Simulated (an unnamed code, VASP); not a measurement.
One calculation of BiSe2, two programs

INCAR

```
PREC     = Accurate       # precision mode
ENCUT    = 400            # plane-wave cutoff, eV
EDIFF    = 1E-6           # SCF threshold, eV
ISMEAR   = 0              # smearing method
SIGMA    = 0.05           # smearing width, eV
LREAL    = False          # projectors in reciprocal space
LASPH    = True           # aspherical terms in the spheres
NELM     = 120            # most SCF steps
ALGO     = Normal         # electronic algorithm
ISIF     = 2              # what is computed and relaxed
LWAVE    = False          # write WAVECAR
LCHARG   = True           # write CHGCAR
LDIPOL   = True         
IDIPOL   = 3            
DIPOL    = 0.5 0.5 0.500
GGA      = PE             # functional
LELF     = True           # ELF
LVHAR    = True         
LVACPOTAV= True         
NBANDS   = 36             # bands
GGA_COMPAT= False        
NELMDL   = -8
```

The input KPOINTS:

```
regular mesh
0
Gamma
  9 9 1
```

Contents of POSCAR:

```
BiSe2
1.0
    4.1873129839      0.0000000000      0.0000000000
   -2.0936564919      3.6263194177      0.0000000000
    0.0000000000      0.0000000000     25.4340296375
Se Bi
4 2
Direct
    0.6666666667      0.3333333333      0.2948805245
    0.3333333333      0.6666666667      0.4330935709
    0.6666666667      0.3333333333      0.5669064291
    0.3333333333      0.6666666667      0.7051194755
    0.0000000000      0.0000000000      0.3715059884
    0.0000000000      0.0000000000      0.6284940116
```

Input for the unnamed code:

```yaml
crystal:
  lattice:
    - [4.1873129839, 0.0, 0.0]
    - [-2.0936564919, 3.6263194177, 0.0]
    - [0.0, 0.0, 25.4340296375]
  atoms:
    - { symbol: Se, position: [0.6666666667, 0.3333333333, 0.2948805245] }
    - { symbol: Bi, position: [0.0, 0.0, 0.3715059884] }
    - { symbol: Se, position: [0.3333333333, 0.6666666667, 0.4330935709] }
    - { symbol: Se, position: [0.6666666667, 0.3333333333, 0.5669064291] }
    - { symbol: Bi, position: [0.0, 0.0, 0.6284940116] }
    - { symbol: Se, position: [0.3333333333, 0.6666666667, 0.7051194755] }
basis:
  ecutwfc: 420
kpoints:
  mp_grid: { grid: [9, 9, 1] }
hamiltonian:
  xc: pbe
scf:
  occupations: { method: gaussian, width: 0.05 }
output:
  forces: true
  stress: true
  eigenvalues: true
  write_density: true
  write_potential: true
  elf: true
  volumetric_format: npy
efield:
  axis: 3
  dipole_correction: true
  ramp_width: 0.04
```

Alike in both runs: task single point; functional PBE; k mesh 9 × 9 × 1; occupations gaussian, width 0.05 eV; no spin polarisation.

|  | VASP | unnamed code |
| --- | --- | --- |
| version | VASP 6.6.1 | unnamed code |
| potentials or method | VASP PAW PBE potentials, release 64 (Se, Bi_d) | scalar-relativistic, plane waves, PAW |
| plane-wave cutoff (eV) | 400 | 420 |
| valence electrons in the cell | 54 | 94 |

The unnamed code gave:

```
gap on the k mesh at the Fermi level (eV)  : none
rms of the force components (eV/Å)         : 0.650
work function, face that differs most (eV) : 6.37
```

**Question.** Estimate VASP's values.

**Answer.** gap on the k mesh at the Fermi level (eV): none; rms of the force components (eV/Å): 0.648; work function, face that differs most (eV): 6.37.

A gap of «none» marks a metal or a gap that the smearing closes. With one functional, cell and mesh, what is left measures potentials, basis and numerics. VASP's potentials hold 54 valence electrons a cell and the unnamed code's 94, so a difference there can come from the potentials and not from the codes. The unnamed code's warnings: xc potential rough in thin density.

Neither program's run includes spin-orbit coupling.

Cost of the runs:

|  | unnamed code | VASP |
| --- | --- | --- |
| wall time | 60 s | not given |
| run on | 1 thread | 1 core |
| processor | Intel Xeon at 2.5 GHz (Skylake/Cascade Lake) | Intel Xeon 8481C |
| launch command | `dft run input.yaml --threads 1 --pin off --max-ram 2560MiB --backend cpu --events-out ev --progress --plain --runs-dir out` | `mpirun -np 1 vasp_std > vasp.out` |

Each time is that of a single run on a host shared with other jobs, which can slow it. A time includes anything else that the run computed. The unnamed code was a development build.
